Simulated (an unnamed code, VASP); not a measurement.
## Two plane-wave programs on Cr

File INCAR:

```
SYSTEM = Cr
PREC = Accurate
ENCUT = 500
EDIFF = 1E-6
ISMEAR = -1
SIGMA = 0.1
LREAL = .False.
LASPH = .True.
NELM = 120
ALGO = Normal
ISIF = 2
LWAVE = .False.
LCHARG = .True.
GGA = PS
LELF = .True.
LVHAR = .True.
NBANDS = 19
GGA_COMPAT = .False.
```

KPOINTS

```
regular mesh
0
Gamma
  12 12 12
  0 0 0
```

File POSCAR:

```
Cr
1.0
    0.0000000000      2.4378620129      2.4378620129
    2.4378620129      0.0000000000      2.4378620129
    2.4378620129      2.4378620129      0.0000000000
Cr
2
Direct
    0.1250000000      0.1250000000      0.1250000000
    0.8750000000      0.8750000000      0.8750000000
```

Input for the unnamed code:

```yaml
crystal:
  lattice:
    - [0.0, 2.4378620129, 2.4378620129]
    - [2.4378620129, 0.0, 2.4378620129]
    - [2.4378620129, 2.4378620129, 0.0]
  atoms:
    - { symbol: Cr, position: [0.125, 0.125, 0.125] }
    - { symbol: Cr, position: [0.875, 0.875, 0.875] }
hamiltonian:
  xc: pbesol
  pseudopotentials:
    kind: paw
    paw:
      Cr: "pseudopotentials/Cr.paw"
basis:
  ecutwfc: 420
  fft_grid_basis: typed
kpoints:
  mp_grid: { grid: [12, 12, 12], shift: [0, 0, 0] }
magnetization:
  spin_polarized: false
scf:
  occupations: { method: fermi_dirac, width: 0.1 }
  lower_state_search: "off"
output:
  stress: true
  write_density: true
  write_potential: true
  elf: true
  volumetric_format: npy
```

Alike in both runs: task single point; functional PBEsol; k mesh 12 × 12 × 12; occupations fermi-dirac, width 0.1 eV; no spin polarisation.

|  | VASP | unnamed code |
| --- | --- | --- |
| version | VASP 6.6.1 | unnamed code |
| potentials or method | VASP PAW PBE potentials, release 64 (Cr_pv) | plane waves (420 eV) with PAW, scalar-relativistic |
| plane-wave cutoff (eV) | 500 | 420 |
| valence electrons in the cell | 24 | 28 |

The unnamed code gave:

| Property | Result |
| --- | --- |
| pressure (GPa) | 11.1 |

Q: Which values does VASP return?

A: Pressure (GPa): 11.8.

VASP's potentials were made for PBE, not for PBEsol, and the unnamed code warns of the same on its side. VASP's potentials hold 24 valence electrons a cell and the unnamed code's 28, so a difference there can come from the potentials and not from the codes.

Run times:

|  | unnamed code | VASP |
| --- | --- | --- |
| wall time | 0.75 s | not given |
| run on | 2 threads | 1 core |
| processor | AMD EPYC 9R45 (Zen 5) | Intel Xeon 8259CL |
| launch command | not recorded | `mpirun -np 1 vasp_std > vasp.out` |

Each run was timed once on a host shared with other jobs, which can slow it. A time includes anything else that the run computed. The unnamed code was a development build.
